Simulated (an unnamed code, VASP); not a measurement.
BP: VASP beside the unnamed code

```
B P
1.0
     3.09700    0.00000    0.00000
    -1.54850    2.68208    0.00000
     0.00000    0.00000   28.00000
B P
1 1
Direct
  0.33333 0.66667 0.51020
  0.66667 0.33333 0.48980
```

Alike in both runs: task single point; functional PBE; k mesh 12 × 12 × 1; occupations gaussian, width 0.02 eV; no spin polarisation.

```csv
,VASP,unnamed code
version,VASP 6.6.1,unnamed code
potentials or method,"VASP PAW PBE potentials, release 64 (B, P)","scalar-relativistic, plane waves, PAW"
plane-wave cutoff (eV),420,420
valence electrons in the cell,8,8
```

The unnamed code gave:

- gap on the k mesh at the Fermi level (eV): 1.19
- least direct gap on the mesh (eV): 1.29
- rms of the force components (eV/Å): 1.239

Which values does VASP return?

gap on the k mesh at the Fermi level (eV): 1.18; least direct gap on the mesh (eV): 1.31; rms of the force components (eV/Å): 1.244.

Atom by atom the forces differ by 0.005 eV/Å (rms over components). With one functional, cell and mesh, what is left measures potentials, basis and numerics.

Cost of the runs:

|  | VASP | unnamed code |
| --- | --- | --- |
| wall time | not given | 3.3 s |
| run on | 1 core | 1 thread |
| processor | Intel Xeon 8259CL | AMD EPYC 7R43 (Zen 3) |
| launch command | `mpirun -np 1 vasp_std > vasp.out` | `dft run input.yaml --threads 1 --pin off --max-ram 3072MiB --backend cpu --events-out ev --progress --plain --runs-dir out` |

Each run was timed once on a host shared with other jobs, which can slow it. A time includes anything else that the run computed. The unnamed code was a development build.
